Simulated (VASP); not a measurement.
Set up this calculation in VASP 6.6.1, as the native input.

| Property | Result |
| --- | --- |
| Task | single point |
| Functional | PBE |
| Potentials or basis | VASP PAW PBE potentials, release 64 (V_sv, Rb_sv, Br, H) |
| Cutoff | 400 eV |
| k mesh | 3 × 3 × 3 |
| Occupations | fermi-dirac, width 0.1 eV |
| Spin | no spin polarisation |
| Dipole correction | no |
| k mesh for the DOS | 5 × 5 × 5 |
| Occupations for the DOS | tetrahedron |
| Further INCAR settings | ALGO = Normal; EDIFF = 1e-06; NBANDS = 54 |

Rb2V2HBr6 (a cell with a defect):

```
CELL_PARAMETERS angstrom
7.54173 0.02317 -0.03470
-3.75080 6.44100 0.00656
-0.02942 -0.01056 6.37057
ATOMIC_POSITIONS crystal
V 0.00720 0.98946 0.99595
V 0.96606 0.98602 0.50652
Rb 0.34863 0.66005 0.75926
Rb 0.67678 0.33731 0.25262
Br 0.19715 0.34026 0.23522
Br 0.83144 0.16460 0.75107
Br 0.65336 0.84263 0.25151
Br 0.83929 0.64051 0.74662
Br 0.14975 0.83536 0.26484
Br 0.32491 0.17206 0.73335
H 0.68740 0.35416 0.85091
```

These files were run (other wordings do the same):

POSCAR

```
Rb2V2HBr6
1.0
    7.5417320000      0.0231710000     -0.0346990000
   -3.7507990000      6.4409960000      0.0065640000
   -0.0294160000     -0.0105570000      6.3705660000
V Rb Br H
2 2 6 1
Direct
    0.0071950000      0.9894580000      0.9959540000
    0.9660590000      0.9860160000      0.5065210000
    0.3486250000      0.6600510000      0.7592640000
    0.6767800000      0.3373150000      0.2526220000
    0.1971480000      0.3402560000      0.2352250000
    0.8314400000      0.1646030000      0.7510740000
    0.6533600000      0.8426290000      0.2515080000
    0.8392910000      0.6405080000      0.7466210000
    0.1497510000      0.8353570000      0.2648410000
    0.3249070000      0.1720650000      0.7333490000
    0.6874040000      0.3541640000      0.8509100000
```

INCAR.step1

```
SYSTEM = Rb2V2HBr6
ALGO = Normal
EDIFF = 1E-6
ENCUT = 400
GGA = PE
GGA_COMPAT = .FALSE.
ISIF = 2
ISMEAR = -1
LASPH = .TRUE.
LCHARG = .TRUE.
LMAXMIX = 4
LORBIT = 11
LREAL = .FALSE.
LWAVE = .FALSE.
NBANDS = 54
NEDOS = 2001
NELM = 120
PREC = Accurate
SIGMA = 0.1
```

KPOINTS.step1

```
k-points
0
G
  3 3 3
  0 0 0
```

INCAR.step2

```
SYSTEM = Rb2V2HBr6
ALGO = Normal
EDIFF = 1E-6
ENCUT = 400
GGA = PE
GGA_COMPAT = .FALSE.
ICHARG = 11
ISIF = 2
ISMEAR = -5
LASPH = .TRUE.
LCHARG = .FALSE.
LMAXMIX = 4
LORBIT = 11
LREAL = .FALSE.
LWAVE = .FALSE.
NBANDS = 54
NEDOS = 1001
NELM = 120
PREC = Accurate
SIGMA = 0.1
```

KPOINTS.step2

```
k-points
0
G
  5 5 5
  0 0 0
```

Potentials or basis: VASP PAW PBE potentials, release 64 (V_sv, Rb_sv, Br, H).

Launch:

```bash
$ cat potpaw_PBE.64/V_sv/POTCAR potpaw_PBE.64/Rb_sv/POTCAR potpaw_PBE.64/Br/POTCAR potpaw_PBE.64/H/POTCAR > POTCAR
$ cp INCAR.step1 INCAR
$ cp KPOINTS.step1 KPOINTS
$ mpirun -np 1 vasp_std > vasp.out
$ cp INCAR.step2 INCAR
$ cp KPOINTS.step2 KPOINTS
$ mpirun -np 1 vasp_std > vasp.out
```

It gave:

| Quantity | Value |
| --- | --- |
| Valence electrons inside the program's atomic spheres | V 11.41, 11.07; Rb 7.30, 7.31; Br 4.86, 4.87, 4.84, 4.88 (each value once); H 0.47 |

Caveat: an odd number of electrons without spin polarisation forces a metal; a magnetic or distorted state may lie lower; the run has no spin polarisation.

It took 24 min on 1 thread of Intel Xeon 8259CL (shared host), peak memory 0.71 GiB.
